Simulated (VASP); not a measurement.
Set up this calculation in VASP 6.6.1, as the native input.

```
Task                   : single point
Functional             : LDA
Potentials or basis    : VASP PAW LDA potentials, release 64 (Mo_sv)
Cutoff                 : 520 eV
k mesh                 : 16 × 16 × 8
Occupations            : fermi-dirac, width 0.1 eV
Spin                   : no spin polarisation
Dipole correction      : no
Further INCAR settings : ALGO = Normal; EDIFF = 1e-06; NBANDS = 21
```

The structure of Mo lies in POSCAR:

```
Mo
1.0
   -1.9605830359      1.9604248686      1.3538291790
    1.9604248686     -1.9605830359      1.3538291790
    3.2303256880      3.2303256880     -1.3541188627
Mo
2
Direct
    0.9999662344      0.0000337656      0.0000000000
    0.7500337656      0.2499662344      0.5000000000
```

These files were run (other wordings do the same):

INCAR

```
SYSTEM = Mo
ALGO = Normal
EDIFF = 1E-6
ENCUT = 520
GGA = CA
ISIF = 2
ISMEAR = -1
LASPH = .TRUE.
LCHARG = .FALSE.
LREAL = .FALSE.
LWAVE = .FALSE.
NBANDS = 21
NELM = 60
PREC = Accurate
SIGMA = 0.1
```

KPOINTS

```
k-points
0
G
  16 16 8
  0 0 0
```

Potentials or basis: VASP PAW LDA potentials, release 64 (Mo_sv).

Launch:

```console
$ cat potpaw_LDA.64/Mo_sv/POTCAR > POTCAR
$ mpirun -np 1 vasp_std > vasp.out
```

It gave:

The pressure is -23.8 GPa and the band gap on the k mesh is zero (bands 14 and 15 overlap by 1.57 eV).

Caveat: the cell stands under tension.

It took 6.6 min on 1 thread of Intel Xeon 8259CL, with other jobs on the host, peak memory 0.39 GiB.
